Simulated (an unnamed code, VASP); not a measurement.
One calculation of Hg, two programs

```
CELL_PARAMETERS angstrom
3.27291 0.00000 0.00000
-1.63646 2.83442 0.00000
0.00000 0.00000 3.05805
ATOMIC_POSITIONS crystal
Hg 0.00000 0.00000 0.00000
```

Alike in both runs: functional PBE; k mesh 21 × 21 × 18; occupations gaussian, width 0.1 eV; no spin polarisation.

The unnamed code relaxed the structure, and its values are those at the end. VASP's run is a single point on that final structure, the one shown.

```csv
,VASP,unnamed code
version,VASP 6.6.1,unnamed code
potentials or method,"VASP PAW PBE potentials, release 64 (Hg)","scalar-relativistic, plane waves, PAW"
plane-wave cutoff (eV),520,420
valence electrons in the cell,12,20
```

The unnamed code gave:

```
gap on the k mesh at the Fermi level (eV) : none
pressure (GPa)                            : 0.0
```

Estimate VASP's values.

gap on the k mesh at the Fermi level (eV): none; pressure (GPa): 0.2.

A gap of «none» marks a metal or a gap that the smearing closes. VASP's potentials hold 12 valence electrons a cell and the unnamed code's 20, so a difference there can come from the potentials and not from the codes.

Neither program's run includes spin-orbit coupling.
